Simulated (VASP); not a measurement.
Crystal: Ta4O.

```
Ta O
1.0
     3.25750    0.00000    0.00000
     0.00000    3.25750    0.00000
     0.00000    0.00000    7.40934
Ta O
4 1
Direct
  0.00000 0.00000 0.50000
  0.50000 0.50000 0.78316
  0.50000 0.50000 0.21684
  0.00000 0.00000 0.00000
  0.50000 0.50000 0.50000
```

| Property | Result |
| --- | --- |
| Program | VASP 6.6.1 |
| Task | relaxation of cell and atoms |
| Functional | PBEsol |
| Potentials or basis | VASP PAW PBE potentials, release 64 (Ta_pv, O) |
| Cutoff | 600 eV |
| k mesh | 6 × 6 × 4 |
| Occupations | gaussian, width 0.1 eV |
| Spin | no spin polarisation |

At the start: pressure -7.8 GPa; volume 15.72 Å³/atom.

Question: How do energy, volume and symmetry change on relaxing?

Answer: Over 8 steps the energy falls by 14.4 meV/atom and the volume is 15.19 Å³/atom (-3.4 %); space group P4/mmm (No. 123, to 0.1 Å) before and after.

Step by step:
| step | energy change (eV) | largest force (eV/Å) | pressure (GPa) | volume (Å³) |
| --- | --- | --- | --- | --- |
| 1 | 0.0000 | 0.1463 | -7.79 | 78.62 |
| 2 | 0.2945 | 0.4965 | 21.91 | 70.24 |
| 3 | -0.0688 | 0.0096 | -0.24 | 75.97 |
| 4 | -0.0689 | 0.0056 | -0.07 | 75.90 |
| 5 | -0.0689 | 0.0029 | 0.11 | 75.85 |
| 6 | -0.0712 | 0.0981 | 0.21 | 75.75 |
| 7 | -0.0712 | 0.1121 | 0.23 | 75.74 |
| 8 | -0.0719 | 0.0479 | -0.37 | 75.93 |

Final structure:
```
Ta O
1.0
     3.20897    0.00000    0.00000
     0.00000    3.20897    0.00000
     0.00000    0.00000    7.37357
Ta O
4 1
Direct
  0.00000 0.00000 0.50000
  0.50000 0.50000 0.78217
  0.50000 0.50000 0.21783
  0.00000 0.00000 0.00000
  0.50000 0.50000 0.50000
```

Caveat: the PAW data sets were made with another functional, which shifts forces and pressure a little; the relaxation stopped at a loose force limit of 0.05 eV/Å, so its end isn't a converged minimum.

Time and hardware: the PBEsol cell relaxation behind this (5 atoms in its input) took 4.1 min of wall time on one MPI rank of Intel Xeon Platinum 8488C (Sapphire Rapids). The command was `mpirun -np 1 vasp_std > vasp.out`. The host was shared, so the time is rough.
